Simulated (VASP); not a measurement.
A run of VASP 6.6.1 is set up as follows.

INCAR

```
PREC = Accurate
ENCUT = 500
EDIFF = 1E-6
ISMEAR = 1
SIGMA = 0.01
LREAL = F
LASPH = T
NELM = 120
ALGO = Normal
ISIF = 2
LWAVE = F
LCHARG = F
GGA = CA
NBANDS = 28
GGA_COMPAT = F
```

File KPOINTS:

```
regular mesh
0
Gamma
  2 2 2
```

File POSCAR:

```
KSr3
1.0
    0.0000000000      4.8953300000      4.8953300000
    4.8953300000      0.0000000000      4.8953300000
    4.8953300000      4.8953300000      0.0000000000
K Sr
1 3
Direct
    0.0000000000      0.0000000000      0.0000000000
    0.2500000000      0.2500000000      0.2500000000
    0.7500000000      0.7500000000      0.7500000000
    0.5000000000      0.5000000000      0.5000000000
```

Potentials or basis: VASP PAW LDA potentials, release 64 (K_sv, Sr_sv).

Run with:

```console
$ cat potpaw_LDA.64/K_sv/POTCAR potpaw_LDA.64/Sr_sv/POTCAR > POTCAR
$ mpirun -np 1 vasp_std > vasp.out
```

(1) Estimate the pressure.

(2) Estimate the band gap on the k mesh.

Results:

(1) -2.1 GPa.

(2) zero (an odd number of electrons rules out a gap without spin polarisation).

Caveat: the k points lie up to 0.56 Å⁻¹ apart, too coarse for converged energies and pressures of a metal.

Timing: the LDA single point behind this (4 atoms in its input) took 23 s of wall time on one MPI rank of Intel Xeon 8481C. The host was shared with other jobs.
